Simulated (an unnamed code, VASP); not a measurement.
# SiC in VASP and in the unnamed code

Contents of INCAR:

```
SYSTEM = SiC
PREC = Accurate
ENCUT = 520
EDIFF = 1E-7
ISMEAR = 0
SIGMA = 0.02
LREAL = .False.
LASPH = .True.
NELM = 120
ALGO = Normal
ISIF = 2
LWAVE = .False.
LCHARG = .False.
GGA = PE
IBRION = 2
NSW = 60
EDIFFG = -0.002
GGA_COMPAT = .False.
NELMIN = 4
```

Contents of KPOINTS:

```
Automatic mesh
0
Gamma
  10 10 10
  0 0 0
```

POSCAR

```
SiC
1.0
    0.0103112868      2.2014459917      2.1821212902
    2.2014459917      0.0103112868      2.1821212902
    2.2117572785      2.2117572785      0.0000000000
Si C
1 1
Direct
    0.0004099706      0.0004099706     -0.0004099706
    0.2495900294      0.2495900294      0.2504099706
```

Input for the unnamed code:

```yaml
crystal:
  lattice:
    - [0.0103112868, 2.2014459917, 2.1821212902]
    - [2.2014459917, 0.0103112868, 2.1821212902]
    - [2.2117572785, 2.2117572785, 0.0]
  atoms:
    - { symbol: Si, position: [0.0004099706, 0.0004099706, -0.0004099706] }
    - { symbol: C, position: [0.2495900294, 0.2495900294, 0.2504099706] }
basis:
  ecutwfc: 420
kpoints:
  mp_grid: { grid: [10, 10, 10] }
hamiltonian:
  xc: pbe
  pseudopotentials: { kind: paw, paw: { folder: soft_1 } }
scf:
  occupations: { method: gaussian, width: 0.02 }
output:
  forces: true
  stress: true
  eigenvalues: true
relax:
  adjacent_minimum: "off"
  f_tol: 0.002
  max_steps: 40
```

Change from the starting cell: strained cell.

Alike in both runs: task relaxation of the atoms; functional PBE; k mesh 10 × 10 × 10; occupations gaussian, width 0.02 eV; no spin polarisation.

|  | VASP | unnamed code |
| --- | --- | --- |
| version | VASP 6.6.1 | unnamed code |
| potentials or method | VASP PAW PBE potentials, release 64 (Si, C) | scalar-relativistic, plane waves, PAW |
| plane-wave cutoff (eV) | 520 | 420 |
| valence electrons in the cell | 8 | 8 |

```tsv
	VASP	unnamed code	unnamed code less VASP
gap on the k mesh at the Fermi level, each at its own relaxed structure (eV)	1.28	1.28	+0.003
```

The unnamed code's warnings: stress scf threshold loose.

Cost of the runs:

- unnamed code: 1.7 s of wall time on 4 threads of an Intel Xeon Platinum 8488C (Sapphire Rapids), started by `dft run input.yaml --threads 4 --pin off --max-ram 10240MiB --backend cpu --events-out ev --progress --plain --runs-dir out`.

Each time is that of a single run on a shared host, so it is rough. The unnamed code's time covers its whole relaxation, of 2 steps. The unnamed code was a development build. These times show the scale of the cost.
